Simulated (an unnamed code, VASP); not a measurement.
# La3Hf in VASP and in the unnamed code

```xyz
4
Lattice="4.9769 0.0000 0.0000 0.0000 4.9769 0.0000 0.0000 0.0000 4.9769" Properties=species:S:1:pos:R:3 pbc="T T T"
Hf    0.0000    0.0000    0.0000
La    2.4885    2.4885    0.0000
La    2.4885    0.0000    2.4885
La    0.0000    2.4885    2.4885
```

Alike in both runs: task single point; functional PBE; k mesh 5 × 5 × 5; occupations fermi-dirac, width 0.05 eV; no spin polarisation.

```csv
,VASP,unnamed code
version,VASP 6.6.1,unnamed code
potentials or method,"VASP PAW PBE potentials, release 64 (Hf_pv, La)",unnamed-code PAW
plane-wave cutoff (eV),520,420
valence electrons in the cell,43,59
```

|  | VASP | unnamed code | unnamed code less VASP |
| --- | --- | --- | --- |
| gap on the k mesh at the Fermi level (eV) | none | none | - |
| pressure (GPa) | 1.7 | 1.7 | +0.01 |

A gap of «none» marks a metal or a gap that the smearing closes. The functional is the same, so the differences come from potentials, cutoffs and numerics. VASP's potentials hold 43 valence electrons a cell and the unnamed code's 59, so a difference there can come from the potentials and not from the codes.

Neither program's run includes spin-orbit coupling.

Run times:

|  | VASP | unnamed code |
| --- | --- | --- |
| wall time | not given | 2.1 s |
| run on | 1 core | 2 threads |
| processor | Intel Xeon Platinum 8259CL (Skylake/Cascade Lake) | Arm Neoverse V1 |
| launch command | `mpirun -np 1 vasp_std > vasp.out` | `dft run input.yaml --threads 2 --pin off --max-ram 5120MiB --backend cpu --events-out ev --progress --plain --runs-dir out` |

Each time is that of a single run on a shared host, so it is rough. A run may also have computed things that aren't shown. The unnamed code was a development build. These times show the scale of the cost.
